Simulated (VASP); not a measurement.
The system is SiS2.

```
S Si
1.0
    -2.77961    2.77961    4.33698
     2.77961   -2.77961    4.33698
     2.77961    2.77961   -4.33698
S Si
4 2
Direct
  0.65799 0.62500 0.53299
  0.37500 0.90799 0.03299
  0.87500 0.34201 0.96701
  0.09201 0.12500 0.46701
  0.00000 0.00000 0.00000
  0.75000 0.25000 0.50000
```

Base run:

| Property | Result |
| --- | --- |
| Program | VASP 6.6.1 |
| Functional | PBEsol |
| Potentials or basis | VASP PAW PBE potentials, release 64 (S, Si) |
| Cutoff | 500 eV |
| k mesh | 4 × 4 × 4 |
| Occupations | gaussian, width 0.01 eV |
| Spin | no spin polarisation |

Its results: band gap on the k mesh 3.23 eV (least direct gap 3.23 eV); pressure 0.0 GPa; largest force 0.169 eV/Å.

Q: The run is repeated on the same cell with these changes: k mesh from 4 × 4 × 4 to 6 × 6 × 6; occupations from gaussian, width 0.01 eV to fermi-dirac, width 0.02 eV. What comes out?

A: Band gap on the k mesh 3.09 eV (least direct gap 3.23 eV); pressure 0.0 GPa; largest force 0.170 eV/Å.

Caveats: the PAW data sets were made with another functional, which shifts forces and pressure a little.

A k mesh can miss the band edges.

Of two timed runs behind this (PBEsol single point; inputs of 6 atoms), the shorter needed 90 s of wall time and the longer 3.7 min, on one MPI rank of Intel Xeon 8259CL. Launch command: `mpirun -np 1 vasp_std > vasp.out`. The hosts were shared with other jobs.
